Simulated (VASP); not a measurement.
Ti11B24 (a cell with a defect): single point with PBE

The system is Ti11B24 (a cell with a defect).

```xyz
35
Lattice="6.0635 0.0000 0.0000 -4.5476 7.8767 0.0000 0.0000 0.0000 6.4484" Properties=species:S:1:pos:R:3 pbc="T T T"
Ti    0.0414    0.1765   -0.0039
Ti   -1.2546   -1.9142    3.2200
Ti   -1.5624    2.6444   -0.0038
Ti   -1.5410    2.6389    3.2203
Ti   -3.0086    5.2646   -0.0042
Ti   -3.0614    5.3419    3.2198
Ti    3.0039    0.0717   -0.0038
Ti    2.9653    0.1350    3.2202
Ti    1.5206    2.6884   -0.0038
Ti    1.5070    2.6551    3.2205
Ti   -0.0592    5.2097   -0.0042
B    -0.0178    1.7006    1.6317
B     1.4904    0.8731    1.6179
B    -0.0177    1.7005    4.8084
B     1.4902    0.8728    4.8219
B    -1.4918    4.3652    1.6506
B     0.0012    3.5169    1.6550
B    -1.4918    4.3651    4.7904
B     0.0013    3.5172    4.7856
B    -3.0071    6.9928    1.6190
B    -1.4639    6.1519    1.5958
B    -3.0073    6.9928    4.8218
B    -1.4640    6.1519    4.8448
B     3.0113    1.7227    1.5990
B     4.5519    0.8530    1.6233
B     3.0112    1.7228    4.8411
B     4.5519    0.8533    4.8166
B     1.5153    4.3691    1.6169
B     3.0383    3.5064    1.5959
B     1.5152    4.3691    4.8240
B     3.0382    3.5062    4.8445
B     0.0220    6.9972    1.3726
B     1.5910    6.1362    1.5145
B     0.0220    6.9971    5.0678
B     1.5909    6.1361    4.9258
```

```
Program             : VASP 6.6.1
Task                : single point
Functional          : PBE
Potentials or basis : VASP PAW PBE potentials, release 64 (Ti_sv, B)
Cutoff              : 420 eV
k mesh              : 1 × 1 × 1
Occupations         : methfessel-paxton, width 0.1 eV
Spin                : no spin polarisation
```

```json
{
 "Pressure": "2.7 GPa",
 "Largest force": "5.166 eV/Å"
}
```

Forces in eV/Å, atoms in the order of the input:
```
Ti   0.125  0.200 -0.001
Ti  -1.617 -4.906 -0.001
Ti   0.006  0.358  0.000
Ti   0.332  0.349  0.000
Ti   0.017  0.296  0.001
Ti   0.284  0.047  0.000
Ti   0.354  0.164  0.000
Ti   0.705 -0.090 -0.001
Ti   0.370  0.366  0.000
Ti  -0.039  0.391  0.001
Ti   0.230  0.170  0.000
B   -0.018 -0.102  0.049
B    0.056 -0.014  0.018
B   -0.018 -0.102 -0.050
B    0.055 -0.014 -0.019
B   -0.023  0.081  0.126
B    0.001  0.100  0.168
B   -0.023  0.081 -0.126
B    0.002  0.101 -0.166
B   -0.062  0.103 -0.106
B   -0.097  0.065 -0.079
B   -0.061  0.102  0.105
B   -0.097  0.066  0.079
B   -0.074 -0.034  0.021
B    0.070  0.211 -0.044
B   -0.074 -0.034 -0.020
B    0.071  0.211  0.043
B   -0.035  0.154 -0.044
B   -0.041  0.112 -0.058
B   -0.035  0.153  0.044
B   -0.042  0.112  0.059
B    0.027  0.187  0.609
B   -0.188  0.464  0.103
B    0.028  0.186 -0.608
B   -0.190  0.464 -0.102
```

Stress tensor (GPa, compression positive):
```
 3.30 -0.11 -0.01
-0.11 -0.58  0.01
-0.01  0.01  5.39
```

Levels at points of the mesh, in eV from the Fermi level:
```
           k point  band 99  band 100  band 101  band 102  band 103  band 104  band 105  band 106
(0.00, 0.00, 0.00)    -0.66     -0.56     -0.25     -0.11      0.11      0.41      0.45      0.54
```

Run time: 110 s on 1 thread of Intel Xeon 8481C, with other jobs on the host, peak memory 0.33 GiB.

Caveat: the k points lie up to 1.06 Å⁻¹ apart, too coarse for converged energies, forces and pressures.
